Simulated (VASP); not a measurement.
The system is BiSb4.

```
Sb Bi
1.0
     2.54799    1.47108    6.56552
    -2.54799    1.47108    6.56552
     0.00000   -2.94216    6.56552
Sb Bi
4 1
Direct
  0.19922 0.19922 0.19922
  0.80078 0.80078 0.80078
  0.65318 0.65318 0.65318
  0.34682 0.34682 0.34682
  0.50000 0.50000 0.50000
```

The cell was generated, and may not be a known phase.

- Program: VASP 6.6.1
- Task: relaxation of cell and atoms
- Functional: PBE
- Potentials or basis: VASP PAW PBE potentials, release 64 (Sb, Bi_d)
- Cutoff: 600 eV
- k mesh: 4 × 4 × 4
- Occupations: gaussian, width 0.2 eV
- Spin: no spin polarisation

At the start: pressure 12.3 GPa; volume 29.53 Å³/atom.

Q: Where does the relaxation end?

A: Over 16 steps the energy falls by 260.8 meV/atom and the volume is 37.51 Å³/atom (+27.0 %); space group R-3m (No. 166, to 0.1 Å) before and after.

The path:
| step | energy change (eV) | largest force (eV/Å) | pressure (GPa) | volume (Å³) |
| --- | --- | --- | --- | --- |
| 1 | 0.0000 | 0.6202 | 12.25 | 147.66 |
| 2 | -0.7541 | 0.8182 | -3.84 | 201.36 |
| 3 | -1.0369 | 0.7773 | -0.12 | 179.38 |
| 4 | -1.0904 | 0.6474 | -0.07 | 179.60 |
| 5 | -1.1953 | 0.3832 | 0.26 | 180.21 |
| 6 | -1.2421 | 0.2955 | 1.52 | 181.20 |
| 7 | -1.2704 | 0.2196 | 0.45 | 186.74 |
| 8 | -1.2715 | 0.2006 | 0.20 | 188.21 |
| 9 | -1.2762 | 0.2125 | 0.11 | 188.52 |
| 10 | -1.2858 | 0.2454 | -0.16 | 189.44 |
| 11 | -1.2856 | 0.2981 | -0.68 | 191.29 |
| 12 | -1.2889 | 0.2733 | -0.42 | 190.37 |
| 13 | -1.2922 | 0.2490 | -0.37 | 190.03 |
| 14 | -1.2997 | 0.1744 | -0.18 | 189.03 |
| 15 | -1.3034 | 0.0578 | 0.21 | 187.04 |
| 16 | -1.3039 | 0.0647 | 0.11 | 187.54 |

Final structure:
```
Sb Bi
1.0
     2.66728    1.53995    7.60951
    -2.66728    1.53995    7.60951
     0.00000   -3.07991    7.60951
Sb Bi
4 1
Direct
  0.20315 0.20315 0.20315
  0.79685 0.79685 0.79685
  0.66874 0.66874 0.66874
  0.33126 0.33126 0.33126
  0.50000 0.50000 0.50000
```

Caveat: the k points lie up to 0.35 Å⁻¹ apart in the final cell, too coarse for converged energies and pressures of a metal; the volume moved by over 15 % at a fixed basis, so the end points are rough; an odd number of electrons without spin polarisation forces a metal; a magnetic or distorted state may lie lower; the relaxation stopped at a loose force limit of 0.08 eV/Å, so its end isn't a converged minimum.

Cost: the PBE cell relaxation behind this (5 atoms in its input) took 28 min of wall time on one MPI rank of virtual AMD Turin. The command was `mpirun -np 1 vasp_std > vasp.out`. The host was shared with other jobs.
